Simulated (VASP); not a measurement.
**Ge: single point with PBE**

Ge:

```
CELL_PARAMETERS angstrom
0.00000 2.88078 2.88078
2.88078 0.00000 2.88078
2.88078 2.88078 0.00000
ATOMIC_POSITIONS crystal
Ge 0.00000 0.00000 0.00000
Ge 0.25000 0.25000 0.25000
```

```yaml
Program: VASP 6.6.1
Task: single point
Functional: PBE
Potentials_or_basis: VASP PAW PBE potentials, release 64 (Ge_d)
Cutoff: 500 eV
k_mesh: 12 × 12 × 12
Occupations: gaussian, width 0.1 eV
Spin: no spin polarisation
```

| Quantity | Value |
| --- | --- |
| Pressure | -0.1 GPa |
| Band gap on the k mesh | zero (filled and empty bands touch) |

Levels at points of the mesh, in eV from the Fermi level:
```
           k point  band 10  band 11  band 12  band 13  band 14  band 15  band 16  band 17  band 18  band 19
(0.00, 0.00, 0.00)   -24.50   -12.35    -0.43     0.02     0.02     0.02     2.55     2.55     2.55     6.32
(0.50, 0.00, 0.00)   -24.48   -10.39    -7.34    -1.30    -1.30     0.04     3.74     3.74     7.12    10.25
(0.50, 0.50, 0.00)   -24.46    -8.67    -8.67    -2.87    -2.87     0.84     0.84     9.09     9.09    11.10
```

It took 48 s on 1 thread of Intel(R) Xeon(R) Processor (Emerald Rapids) (shared host), peak memory 0.2 GiB.

Caveat: semilocal functionals underestimate gaps, and a narrow one can read as zero.
